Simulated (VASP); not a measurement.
A run of VASP 6.6.1 is set up as follows.

The input INCAR:

```
PREC = Accurate
ENCUT = 400
EDIFF = 1E-8
ISMEAR = 0
SIGMA = 0.01
LREAL = F
LASPH = T
NELM = 120
ALGO = Normal
ISIF = 2
LWAVE = F
LCHARG = F
GGA = PE
LEFG = T
NBANDS = 11
GGA_COMPAT = F
```

KPOINTS

```
Automatic mesh
0
Gamma
  12 12 12
```

POSCAR

```
Si
1.0
    0.0000000000      2.7155000000      2.7155000000
    2.7155000000      0.0000000000      2.7155000000
    2.7155000000      2.7155000000      0.0000000000
Si
2
Direct
    0.0000000000      0.0000000000      0.0000000000
    0.2500000000      0.2500000000      0.2500000000
```

Potentials or basis: VASP PAW PBE potentials, release 64 (Si).

Command:

```bash
$ cat potpaw_PBE.64/Si/POTCAR > POTCAR
$ mpirun -np 1 vasp_std > vasp.out
```

Problem. Predict the pressure.

Solution. 1.9 GPa.

Problem. What does it give for the band gap on the k mesh?

Solution. 0.57 eV (least direct gap 2.57 eV).

A k mesh can miss the band edges.

The VASP run behind this (2 atoms in its input) took 22 s of wall time on one MPI rank of Intel Xeon 8481C. The host was shared, so the time is rough.
